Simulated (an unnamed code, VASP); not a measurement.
## Si in VASP and in the unnamed code

```xyz
4
Lattice="0.0000 -2.7008 -2.7008 0.0000 2.7008 -2.7008 5.5275 0.0000 0.0000" Properties=species:S:1:pos:R:3 pbc="T T T"
Si   -0.0675    0.0000   -2.7008
Si    2.8313    0.0000    0.0000
Si    1.3819    1.3504   -1.3504
Si    4.1456   -1.3504   -1.3504
```

Change from the starting cell: mode 6 frozen in at -0.066 Å, normal strain along x +0.0233.

Alike in both runs: task single point; functional LDA; k mesh 10 × 10 × 6; occupations gaussian, width 0.05 eV; no spin polarisation.

```csv
,VASP,unnamed code
version,VASP 6.6.1,unnamed code
potentials or method,"VASP PAW LDA potentials, release 64 (Si), cutoff 520 eV","scalar-relativistic, plane waves, PAW"
valence electrons in the cell,16,16
```

The unnamed code gave:

| Quantity | Value |
| --- | --- |
| gap on the k mesh at the Fermi level (eV) | 0.17 |
| least direct gap on the mesh (eV) | 0.65 |
| pressure (GPa) | -1.9 |
| traceless stress, the component that is largest in VASP (GPa) | -1.80 |
| rms of the force components (eV/Å) | 0.457 |

**Question.** What did VASP give for the same quantities?

**Answer.** gap on the k mesh at the Fermi level (eV): 0.16; least direct gap on the mesh (eV): 0.64; pressure (GPa): -1.9; traceless stress, the component that is largest in VASP (GPa): -1.80; rms of the force components (eV/Å): 0.457.

LDA's correlation is that of Perdew and Zunger in VASP and of Perdew and Wang (1992) in the unnamed code. Atom by atom the forces differ by 0.000 eV/Å (rms over components).

Cost of the runs:

- unnamed code: 18 s of wall time on 1 thread of an Arm Neoverse N1, started by `dft run input.yaml --threads 1 --pin off --max-ram 2048MiB --backend cpu --events-out ev --progress --plain --runs-dir out`.

Each time is that of a single run on a host shared with other jobs, which can slow it. A time includes anything else that the run computed. The unnamed code was a development build. These times show the scale of the cost.
